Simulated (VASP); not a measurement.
Here is a VASP 6.6.1 calculation.

Contents of INCAR:

```
SYSTEM = Cu3N
  ALGO = Normal
  EDIFF = 1E-6
  ENCUT = 600
  GGA = PS
  GGA_COMPAT = .FALSE.
  ISIF = 2
  ISMEAR = -1
  LASPH = .TRUE.
  LCHARG = .TRUE.
  LELF = .TRUE.
  LREAL = .FALSE.
  LVHAR = .TRUE.
  LWAVE = .FALSE.
  NBANDS = 27
  NELM = 120
  PREC = Accurate
  SIGMA = 0.05
```

File KPOINTS:

```
k-points
0
G
  7 7 7
  0 0 0
```

The input POSCAR:

```
Cu3N
1.0
    3.7555477468      0.0000000000      0.0000000000
    0.0000000000      3.7555477468      0.0000000000
    0.0000000000      0.0000000000      3.7555477468
Cu N
3 1
Direct
    0.0000000000      0.0000000000      0.5000000000
    0.0000000000      0.5000000000      0.0000000000
    0.5000000000      0.0000000000      0.0000000000
    0.0000000000      0.0000000000      0.0000000000
```

Potentials or basis: VASP PAW PBE potentials, release 64 (Cu, N).

The run is started by

```sh
$ cat potpaw_PBE.64/Cu/POTCAR potpaw_PBE.64/N/POTCAR > POTCAR
$ mpirun -np 1 vasp_std > vasp.out
```

Predict the pressure.

1.7 GPa.

What does it give for the band gap on the k mesh?

0.89 eV, indirect (least direct gap 1.27 eV).

Caveat: the PAW data sets were made with another functional, which shifts forces and pressure a little. A k mesh can miss the band edges.

Time and hardware: the PBEsol single point behind this (4 atoms in its input) needed 70 s on one MPI rank of AMD EPYC 7R13. The host was shared with other jobs.
